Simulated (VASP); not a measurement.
# SrAl2Ga2 in VASP: single point with PBE

Aim: the single point of SrAl2Ga2 with PBE.

Everything below comes from runs of VASP 6.6.1. Logs are shortened: lines on timing, memory, paths and dates and some standing lists are left out, and cuts for length are marked.

## Step 1: The cell of the first run

The cell holds a slab with vacuum, 10 atoms: a = 4.360 Å, b = 4.360 Å, c = 27.530 Å, α = 90.00°, β = 90.00°, γ = 90.00°.

## Step 2: Single point, PBE

Contents of INCAR:

```
PREC     = Accurate       # precision mode
ENCUT    = 400            # plane-wave cutoff, eV
EDIFF    = 1E-6           # SCF threshold, eV
ISMEAR   = 0              # smearing method
SIGMA    = 0.1            # smearing width, eV
LREAL    = F              # projectors in reciprocal space
LASPH    = T              # aspherical terms in the spheres
NELM     = 120            # most SCF steps
ALGO     = Normal         # electronic algorithm
ISIF     = 2              # what is computed and relaxed
LWAVE    = F              # write WAVECAR
LCHARG   = F              # write CHGCAR
LDIPOL   = T            
IDIPOL   = 3            
DIPOL    = 0.5 0.5 0.490
GGA      = PE             # functional
NBANDS   = 53             # bands
GGA_COMPAT= F            
NELMDL   = -8
```

Contents of KPOINTS:

```
Automatic mesh
0
Gamma
  6 6 1
```

Contents of POSCAR:

```
SrAl2Ga2
1.0
    4.3596826600      0.0000000000      0.0000000000
    0.0000000000      4.3596826600      0.0000000000
    0.0000000000      0.0000000000     27.5297778608
Al Ga Sr
4 4 2
Direct
    0.5000000000      0.0000000000      0.3269187294
    0.0000000000      0.5000000000      0.3269187294
    0.0000000000      0.5000000000      0.5297407160
    0.5000000000      0.0000000000      0.5297407160
    0.0000000000      0.0000000000      0.3805340196
    0.0000000000      0.0000000000      0.4731923499
    0.5000000000      0.5000000000      0.5876309430
    0.5000000000      0.5000000000      0.6871080779
    0.5000000000      0.5000000000      0.4268631898
    0.0000000000      0.0000000000      0.6344928385
```

Potentials or basis: VASP PAW PBE potentials, release 64 (Al, Ga_d, Sr_sv).

The run is started by

```
$ cat potpaw_PBE.64/Al/POTCAR potpaw_PBE.64/Ga_d/POTCAR potpaw_PBE.64/Sr_sv/POTCAR > POTCAR
$ mpirun -np 1 vasp_std > vasp.out
```

OUTCAR:

```text
PREC = Accurate
   ENCUT = 400
   EDIFF = 1E-6
   ISMEAR = 0
   LREAL = F
   LASPH = T
   NELM = 120
   ISIF = 2
   GGA = PE
   NELMDL = -8

 ion  position               nearest neighbor table
   1  0.500  0.000  0.327-   5 2.63   5 2.63   2 3.08   2 3.08   2 3.08   2 3.08   9 3.51   9 3.51

   2  0.000  0.500  0.327-   5 2.63   5 2.63   1 3.08   1 3.08   1 3.08   1 3.08   9 3.51   9 3.51

   3  0.000  0.500  0.530-   6 2.68   6 2.68   7 2.70   7 2.70   4 3.08   4 3.08   4 3.08   4 3.08
                             9 3.57   9 3.57  10 3.61  10 3.61
   4  0.500  0.000  0.530-   6 2.68   6 2.68   7 2.70   7 2.70   3 3.08   3 3.08   3 3.08   3 3.08
                             9 3.57   9 3.57  10 3.61  10 3.61
   5  0.000  0.000  0.381-   6 2.55   2 2.63   1 2.63   2 2.63   1 2.63   9 3.34   9 3.34   9 3.34
                             9 3.34
   6  0.000  0.000  0.473-   5 2.55   4 2.68   3 2.68   3 2.68   4 2.68   9 3.34   9 3.34   9 3.34
                             9 3.34
   7  0.500  0.500  0.588-   3 2.70   4 2.70   4 2.70   3 2.70   8 2.74  10 3.34  10 3.34  10 3.34
                            10 3.34
   8  0.500  0.500  0.687-   7 2.74  10 3.41  10 3.41  10 3.41  10 3.41
   9  0.500  0.500  0.427-   6 3.34   6 3.34   6 3.34   6 3.34   5 3.34   5 3.34   5 3.34   5 3.34
                             1 3.51   1 3.51   2 3.51   2 3.51   4 3.57   3 3.57   4 3.57   3 3.57
  10  0.000  0.000  0.634-   7 3.34   7 3.34   7 3.34   7 3.34   8 3.41   8 3.41   8 3.41   8 3.41
                             3 3.61   3 3.61   4 3.61   4 3.61

  LATTYP: Found a simple tetragonal cell.
 ALAT       =     4.3596826600
 C/A-ratio  =     6.3146288406

  Lattice vectors:

 A1 = (   4.3596826600,   0.0000000000,   0.0000000000)
 A2 = (   0.0000000000,   4.3596826600,   0.0000000000)
 A3 = (   0.0000000000,   0.0000000000,  27.5297778608)

Analysis of symmetry for initial positions (statically):
=====================================================================
 Subroutine PRICEL returns:
 Original cell was already a primitive cell.

 Routine SETGRP: Setting up the symmetry group for a
 simple tetragonal supercell.

 Subroutine GETGRP returns: Found  8 space group operations
 (whereof  8 operations were pure point group operations)
 out of a pool of 16 trial point group operations.

The static configuration has the point symmetry C_4v.

Analysis of symmetry for dynamics (positions and initial velocities):
=====================================================================
 Subroutine PRICEL returns:
 Original cell was already a primitive cell.

 Routine SETGRP: Setting up the symmetry group for a
 simple tetragonal supercell.
[... 123 lines left out ...]
   IALGO  =     38    algorithm
   IMIX   =      4    mixing-type and parameters
     AMIX     =   0.40;   BMIX     =  1.00
     AMIX_MAG =   1.60;   BMIX_MAG =  1.00
  volume/ion in A,a.u.               =      52.33       353.11
  Fermi-wavevector in a.u.,A,eV,Ry     =   0.889741  1.681367 10.770911  0.791640
  Thomas-Fermi vector in A             =   2.011341
   LORBIT       =      0    0 simple, 1 ext, 2 COOP (PROOUT), +10 PAW based schemes
   GGA     = PE    functional components
   LHFCALC =     F    Hartree Fock is set to
   AEXX    =    0.0000 exact exchange contribution
   IVDW    =     0    specifies the selected vdW correction
   LEPSILON=     F    determine dielectric tensor
   LRPA    =     F    only Hartree local field effects (RPA)
 non-spin polarized calculation
 Gauss-broadening in eV      SIGMA  =   0.10
  energy-cutoff  :      400.00
  volume of cell :      523.25
 maximum number of plane-waves:      9532
   NGX = 15   NGY = 15   NGZ = 89

 dipolmoment           0.000000      0.000000      0.007737 electrons x Angstroem

 number of electron      84.0000113 magnetization

 dipolmoment           0.000000      0.000000     -0.019493 electrons x Angstroem

 Free energy of the ion-electron system (eV)
  ---------------------------------------------------
  ext. energy  EPLUGINS =         0.00000000
  ---------------------------------------------------
  free energy    TOTEN  =       -30.46983368 eV

  energy without entropy =      -30.43798870  energy(sigma->0) =      -30.45391119

 E-fermi :  -0.4385     XC(G=0):  -4.8376

 val. band max:       -0.4515610550   @ k =   0.3333   0.3333   0.0000
 cond. band min:      -0.4260229788   @ k =   0.3333   0.0000   0.0000
 fundamental gap:      0.0255380762
 Fermi energy:        -0.4384906286

 k-point     1 :       0.0000    0.0000    0.0000
  band No.  band energies     occupation
      1     -36.0161      2.00000
      2     -35.7903      2.00000
      3     -18.1040      2.00000
      4     -17.9969      2.00000
      5     -17.9969      2.00000
      6     -17.9156      2.00000
[... 549 lines left out ...]
     52       3.4714      0.00000
     53       4.6684      0.00000

------------------------ aborting loop because EDIFF is reached ----------------------------------------

 vacuum level on the upper side and lower side of the slab       (xc-potential included)        -0.259        -0.088

  FORCE on cell =-STRESS in cart. coord.  units (eV):
  Direction    XX          YY          ZZ          XY          YZ          ZX
  --------------------------------------------------------------------------------------
  -------------------------------------------------------------------------------------
  Total       -4.2879913     -4.2879913      2.1504397      0.0000000      0.0000000      0.0000000
  in kB      -13.1296158    -13.1296158      6.5845392      0.0000000      0.0000000      0.0000000
  external PRESSURE =      -6.5582308 kB  Pullay stress =       0.0000000 kB

 VOLUME and BASIS-vectors are now :
 -----------------------------------------------------------------------------
  energy-cutoff  :      400.00
  volume of cell :      523.25
      direct lattice vectors                 reciprocal lattice vectors
     4.359682660  0.000000000  0.000000000     0.229374493  0.000000000  0.000000000
     0.000000000  4.359682660  0.000000000     0.000000000  0.229374493  0.000000000
     0.000000000  0.000000000 27.529777861     0.000000000  0.000000000  0.036324303

 POSITION                                       TOTAL-FORCE (eV/Angst)
 -----------------------------------------------------------------------------------
      2.17984      0.00000      9.00000         0.000000     -0.000000     -0.423045
      0.00000      2.17984      9.00000         0.000000     -0.000000     -0.423045
      0.00000      2.17984     14.58364         0.000000     -0.000000     -0.003960
      2.17984      0.00000     14.58364         0.000000     -0.000000     -0.003960
      0.00000      0.00000     10.47602        -0.000000     -0.000000      0.253738
      0.00000      0.00000     13.02688        -0.000000     -0.000000      0.256394
      2.17984      2.17984     16.17735         0.000000      0.000000      0.008122
      2.17984      2.17984     18.91593         0.000000     -0.000000      0.009641
      2.17984      2.17984     11.75145         0.000000     -0.000000      0.335308
      0.00000      0.00000     17.46745         0.000000      0.000000     -0.009193
 -----------------------------------------------------------------------------------
    total drift:                                0.000000      0.000000     -0.000204

  FREE ENERGIE OF THE ION-ELECTRON SYSTEM (eV)
  ---------------------------------------------------
  free  energy   TOTEN  =       -30.4698336768 eV

  energy  without entropy=      -30.4379886954  energy(sigma->0) =      -30.45391119

 vacuum level on the upper side and lower side of the slab         3.822         3.998
```

OSZICAR:

```text
N       E                     dE             d eps       ncg     rms          rms(c)
DAV:   1     0.607603383042E+03    0.60760E+03   -0.33110E+04  1124   0.132E+03
DAV:   2     0.483740846243E+02   -0.55923E+03   -0.54209E+03  1238   0.355E+02
DAV:   3    -0.246310775099E+02   -0.73005E+02   -0.71823E+02  1342   0.131E+02
DAV:   4    -0.314546641477E+02   -0.68236E+01   -0.67716E+01  1646   0.307E+01
[... 38 lines left out ...]
DAV:  43    -0.304698271331E+02   -0.30004E-05   -0.62199E-07   692   0.453E-03    0.392E-03
DAV:  44    -0.304698295747E+02   -0.24416E-05   -0.32946E-07   704   0.796E-03    0.100E-03
DAV:  45    -0.304698321626E+02   -0.25879E-05   -0.41527E-07   745   0.449E-03    0.327E-03
DAV:  46    -0.304698331727E+02   -0.10101E-05   -0.10008E-07   665   0.392E-03    0.339E-03
DAV:  47    -0.304698336768E+02   -0.50414E-06   -0.67036E-08   707   0.279E-03
   1 F= -.30469834E+02 E0= -.30453911E+02  d E =-.318450E-01
```

Run time: 6.8 min. Hardware: 1 thread of Intel Xeon (Emerald Rapids), shared host; peak memory 0.48 GiB.

What came out:

```
Free energy            : -30.4698 eV
Largest force          : 0.423 eV/Å
Band gap on the k mesh : zero (bands 42 and 43 overlap by 1.08 eV)
```

Forces in eV/Å, atoms in the order of the input:
```
Al   0.000  0.000 -0.423
Al   0.000  0.000 -0.423
Al   0.000  0.000 -0.004
Al   0.000  0.000 -0.004
Ga   0.000  0.000  0.254
Ga   0.000  0.000  0.256
Ga   0.000  0.000  0.008
Ga   0.000  0.000  0.010
Sr   0.000  0.000  0.335
Sr   0.000  0.000 -0.009
```

Levels at points of the mesh, in eV from the Fermi level:
```
           k point  band 38  band 39  band 40  band 41  band 42  band 43  band 44  band 45  band 46  band 47
(0.00, 0.00, 0.00)    -1.39    -1.16    -0.62    -0.52     0.22     0.87     0.87     0.93     1.18     1.96
(0.50, 0.00, 0.00)    -1.11    -1.08    -0.56    -0.13    -0.01     0.24     1.17     1.24     1.35     1.44
(0.50, 0.50, 0.00)    -2.40    -2.01    -2.01    -1.40    -0.29    -0.29    -0.02    -0.02     0.32     1.58
```

The gap in the log of VASP goes by the Fermi energy; the results here count the filled bands.